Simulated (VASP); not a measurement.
# MnS (F-43m) in VASP: settings compared, part 2 of 2

VASP 6.6.1. Earlier steps stand in the parts before.

## 3. Single point, r2SCAN

POSCAR

```
MnS
1.0
    0.0000000000      5.6000000000      5.6000000000
    2.8000000000      0.0000000000      2.8000000000
    2.8000000000      2.8000000000      0.0000000000
Mn S
2 2
Direct
    0.0000000000      0.0000000000      0.0000000000
    0.5000000000      0.0000000000      0.0000000000
    0.1250000000      0.2500000000      0.2500000000
    0.6250000000      0.2500000000      0.2500000000
```

INCAR.step1

```
SYSTEM = MnS
ALGO     = Normal         ! electronic algorithm
EDIFF    = 1E-4           ! SCF threshold, eV
ENCUT    = 520            ! plane-wave cutoff, eV
GGA      = PE             ! functional
ISMEAR   = -1             ! smearing method
LASPH    = .TRUE.         ! aspherical terms in the spheres
LCHARG   = .FALSE.        ! write CHGCAR
LREAL    = .FALSE.        ! projectors in reciprocal space
LWAVE    = .TRUE.         ! write WAVECAR
NBANDS   = 27             ! bands
NELM     = 60             ! most SCF steps
PREC     = Accurate       ! precision mode
SIGMA    = 0.05           ! smearing width, eV
```

INCAR.step2

```
SYSTEM = MnS
ALGO     = Normal         ! electronic algorithm
EDIFF    = 1E-6           ! SCF threshold, eV
ENCUT    = 520            ! plane-wave cutoff, eV
ISIF     = 2              ! what is computed and relaxed
ISMEAR   = -1             ! smearing method
ISTART   = 1            
LASPH    = .TRUE.         ! aspherical terms in the spheres
LCHARG   = .TRUE.         ! write CHGCAR
LELF     = .TRUE.         ! ELF
LMIXTAU  = .TRUE.       
LREAL    = .FALSE.        ! projectors in reciprocal space
LVHAR    = .TRUE.       
LWAVE    = .FALSE.        ! write WAVECAR
METAGGA  = R2SCAN         ! meta-GGA
NBANDS   = 27             ! bands
NELM     = 60             ! most SCF steps
PREC     = Accurate       ! precision mode
SIGMA    = 0.05           ! smearing width, eV
```

KPOINTS

```
k-points
0
G
  4 8 8
  0 0 0
```

Potentials or basis: VASP PAW PBE potentials, release 64 (Mn_pv, S).

Started as:

```sh
$ cat potpaw_PBE.64/Mn_pv/POTCAR potpaw_PBE.64/S/POTCAR > POTCAR
$ cp INCAR.step1 INCAR
$ mpirun -np 1 vasp_std > vasp.out
$ cp INCAR.step2 INCAR
$ mpirun -np 1 vasp_std > vasp.out
```

OUTCAR:

```text
SYSTEM = MnS
   EDIFF = 1E-6
   ENCUT = 520
   ISIF = 2
   ISMEAR = -1
   ISTART = 1
   LASPH = .TRUE.
   LREAL = .FALSE.
   METAGGA = R2SCAN
   NELM = 60
   PREC = Accurate

 ion  position               nearest neighbor table
   1  0.000  0.000  0.000-   3 2.42   4 2.42   3 2.42   3 2.42
   2  0.500  0.000  0.000-   3 2.42   4 2.42   4 2.42   4 2.42
   3  0.125  0.250  0.250-   1 2.42   1 2.42   1 2.42   2 2.42
   4  0.625  0.250  0.250-   2 2.42   2 2.42   1 2.42   2 2.42

  LATTYP: Found a trigonal (rhomboedric) cell.
 ALAT       =     6.8585712798
 COS(alpha) =     0.8333333333

  Lattice vectors:

 A1 = (   2.8000000000,  -2.8000000000,  -5.6000000000)
 A2 = (   5.6000000000,  -2.8000000000,  -2.8000000000)
 A3 = (   2.8000000000,  -5.6000000000,  -2.8000000000)

Analysis of symmetry for initial positions (statically):
=====================================================================
 Subroutine PRICEL returns following result:

  LATTYP: Found a face centered cubic cell.
 ALAT       =     5.6000000000

  Lattice vectors:

 A1 = (   0.0000000000,   2.8000000000,   2.8000000000)
 A2 = (   2.8000000000,   0.0000000000,   2.8000000000)
 A3 = (   2.8000000000,   2.8000000000,   0.0000000000)

   2 primitive cells build up your supercell.

 Routine SETGRP: Setting up the symmetry group for a
 trigonal (rhombohedral) supercell.

 Subroutine GETGRP returns: Found  6 space group operations
 (whereof  6 operations were pure point group operations)
 out of a pool of 12 trial point group operations.

The static configuration has the point symmetry C_3v.

Analysis of symmetry for dynamics (positions and initial velocities):
=====================================================================
 Subroutine PRICEL returns following result:

  LATTYP: Found a face centered cubic cell.
 ALAT       =     5.6000000000

[... 150 lines left out ...]
   EFERMI_NEDOS =   21; number of points for ismear=-14 and -15
   IALGO  =     38    algorithm
   IMIX   =      4    mixing-type and parameters
     AMIX     =   0.40;   BMIX     =  1.00
     AMIX_MAG =   1.60;   BMIX_MAG =  1.00
  volume/ion in A,a.u.               =      21.95       148.14
  Fermi-wavevector in a.u.,A,eV,Ry     =   1.238297  2.340041 20.862879  1.533378
  Thomas-Fermi vector in A             =   2.372828
   LORBIT       =      0    0 simple, 1 ext, 2 COOP (PROOUT), +10 PAW based schemes
   METAGGA = R2SCAN    functional components
   LHFCALC =     F    Hartree Fock is set to
   AEXX    =    0.0000 exact exchange contribution
   IVDW    =     0    specifies the selected vdW correction
   LEPSILON=     F    determine dielectric tensor
   LRPA    =     F    only Hartree local field effects (RPA)
 non-spin polarized calculation
  energy-cutoff  :      520.00
  volume of cell :       87.81
 maximum number of plane-waves:      2413
 NGX is ok and might be reduce to    60
   NGX = 29   NGY = 15   NGZ = 15

 number of electron      37.9999984 magnetization

 Free energy of the ion-electron system (eV)
  ---------------------------------------------------
  ext. energy  EPLUGINS =         0.00000000
  ---------------------------------------------------
  free energy    TOTEN  =       -43.84747599 eV

  energy without entropy =      -43.80907604  energy(sigma->0) =      -43.82827601

 E-fermi :   3.7728     XC(G=0):  -9.9751

 val. band max:        3.7592730067   @ k =   0.0000   0.5000   0.0000
 cond. band min:       3.8060675595   @ k =   0.2500   0.1250   0.0000
 fundamental gap:      0.0467945528
 Fermi energy:         3.7727512664

 k-point     1 :       0.0000    0.0000    0.0000
  band No.  band energies     occupation
      1     -45.7403      2.00000
      2     -45.7368      2.00000
      3     -45.7366      2.00000
      4     -45.7362      2.00000
      5     -45.7361      2.00000
      6     -45.7359      2.00000
[... 709 lines left out ...]
     26       9.8243      0.00000
     27      10.2704      0.00000

 [... further k-points ...]

------------------------ aborting loop because EDIFF is reached ----------------------------------------

  FORCE on cell =-STRESS in cart. coord.  units (eV):
  Direction    XX          YY          ZZ          XY          YZ          ZX
  --------------------------------------------------------------------------------------
  -------------------------------------------------------------------------------------
  Total      -11.8388416    -11.8388416    -11.8388416     -0.0001600      0.0001600     -0.0001600
  in kB     -216.0158933   -216.0158933   -216.0158933     -0.0029185      0.0029185     -0.0029185
  external PRESSURE =    -216.0158933 kB  Pullay stress =       0.0000000 kB

 VOLUME and BASIS-vectors are now :
 -----------------------------------------------------------------------------
  energy-cutoff  :      520.00
  volume of cell :       87.81
      direct lattice vectors                 reciprocal lattice vectors
     0.000000000  5.600000000  5.600000000    -0.089285714  0.089285714  0.089285714
     2.800000000  0.000000000  2.800000000     0.178571429 -0.178571429  0.178571429
     2.800000000  2.800000000  0.000000000     0.178571429  0.178571429 -0.178571429

 POSITION                                       TOTAL-FORCE (eV/Angst)
 -----------------------------------------------------------------------------------
      0.00000      0.00000      0.00000         0.000044     -0.000044     -0.000044
      0.00000      2.80000      2.80000         0.000044     -0.000044     -0.000044
      1.40000      1.40000      1.40000        -0.000044      0.000044      0.000044
      1.40000      4.20000      4.20000        -0.000044      0.000044      0.000044
 -----------------------------------------------------------------------------------
    total drift:                                0.000121     -0.000060     -0.000060

  FREE ENERGIE OF THE ION-ELECTRON SYSTEM (eV)
  ---------------------------------------------------
  free  energy   TOTEN  =       -43.8474759870 eV

  energy  without entropy=      -43.8090760419  energy(sigma->0) =      -43.82827601
```

Wall time 3.5 min (1 thread of AMD EPYC 9R45 (Zen 5), shared host); peak memory 0.23 GiB.

What came out:

- Free energy: -43.8475 eV
- Pressure: -21.6 GPa
- Band gap on the k mesh: zero (bands 19 and 20 overlap by 1.08 eV)

Levels at points of the mesh, in eV from the Fermi level:
```tsv
k point	band 16	band 17	band 18	band 19	band 20	band 21	band 22	band 23
(0.00, 0.00, 0.00)	-0.75	-0.55	-0.55	-0.01	1.23	1.23	2.22	2.22
(0.50, 0.00, 0.00)	-0.72	-0.72	-0.72	0.86	0.86	1.76	1.76	1.76
(0.00, 0.50, 0.00)	-0.55	-0.55	-0.46	-0.44	-0.01	0.37	0.37	1.23
(0.50, 0.50, 0.00)	-0.73	-0.51	-0.51	-0.13	-0.13	0.75	0.75	0.79
```

Caveat: the cell stands under tension; the PAW data sets were made with another functional, which shifts forces and pressure a little; the run has no spin polarisation; semilocal functionals often make such compounds metallic where correlation or magnetic order opens a gap, which also shifts bond lengths.

## 4. Single point, PBE+U

INCAR

```
SYSTEM = MnS
PREC = Accurate ; ENCUT = 520
EDIFF = 1E-6 ; ISMEAR = -1
SIGMA = 0.05 ; LREAL = .FALSE.
LASPH = .TRUE. ; NELM = 150
ALGO = Normal ; ISIF = 2
LWAVE = .FALSE. ; LCHARG = .FALSE.
LMAXMIX = 4 ; LDAU = .TRUE.
LDAUTYPE = 2 ; LDAUL = 2 -1
LDAUU = 4 0 ; LDAUJ = 0 0
LDAUPRINT = 1 ; GGA = PE
NBANDS = 27
```

KPOINTS

```
regular mesh
0
G
  4 8 8
  0 0 0
```

POSCAR is that of step 3.

Started as:

```sh
$ cat potpaw_PBE.64/Mn_pv/POTCAR potpaw_PBE.64/S/POTCAR > POTCAR
$ mpirun -np 1 vasp_std > vasp.out
```

It took 59 s on 1 thread of AMD EPYC 9R45 (Zen 5), shared host; peak memory 0.22 GiB.

The run converged. Its results:

| Property | Result |
| --- | --- |
| Free energy | -17.7111 eV |
| Pressure | -14.3 GPa |
| Band gap on the k mesh | zero (bands 19 and 20 overlap by 1.32 eV) |

Levels at points of the mesh, in eV from the Fermi level:
```csv
k point,band 17,band 18,band 19,band 20,band 21,band 22
"(0.00, 0.00, 0.00)",-1.91,-1.91,0.10,1.20,1.20,1.62
"(0.50, 0.00, 0.00)",-2.19,-2.19,0.92,0.92,1.72,1.72
"(0.00, 0.50, 0.00)",-1.91,-1.87,-0.60,0.10,0.48,0.48
"(0.50, 0.50, 0.00)",-1.88,-1.88,-0.19,-0.19,0.70,0.70
```

Eigenvalues of the final occupation matrices:
| site | spin | trace | eigenvalues |
| --- | --- | --- | --- |
| site 1 d | 1 | 2.53 | 0.25 0.25 0.25 0.89 0.89 |
| site 1 d | 2 | 2.53 | 0.25 0.25 0.25 0.89 0.89 |
| site 2 d | 1 | 2.53 | 0.25 0.25 0.25 0.89 0.89 |
| site 2 d | 2 | 2.53 | 0.25 0.25 0.25 0.89 0.89 |

Caveat: the cell stands under tension; the run has no spin polarisation; U without spin polarisation on a metal has little footing. Spin polarisation is off, so any magnetic state and its effect on volume and gap are missing.

## 5. Overview

| level | U | gap on the mesh (eV) | pressure (GPa) |
| --- | --- | --- | --- |
| PBE | - | none | -20.7 |
| r2SCAN | - | none | -21.6 |
| PBE+U | Mn d U = 4.0 eV | none | -14.3 |

Alike in all rows: task single point; potentials or basis VASP PAW PBE potentials, release 64 (Mn_pv, S); no spin polarisation; cell as given; k mesh 4 × 8 × 8; cutoff (eV) 520; smearing fermi-dirac 0.05 eV.

The pressure there spans -21.6 GPa (r2SCAN) to -14.3 GPa (PBE+U); a positive pressure means that this level wants a larger cell, a negative one a smaller.

Caveats: the cell stands under tension; the run has no spin polarisation; semilocal functionals often make such compounds metallic where correlation or magnetic order opens a gap, which also shifts bond lengths (at least some runs); the PAW data sets were made with another functional, which shifts forces and pressure a little (at least some runs); U without spin polarisation on a metal has little footing (at least some runs).

Total energies depend on the potentials used, so only differences within one code and one set of settings carry meaning.
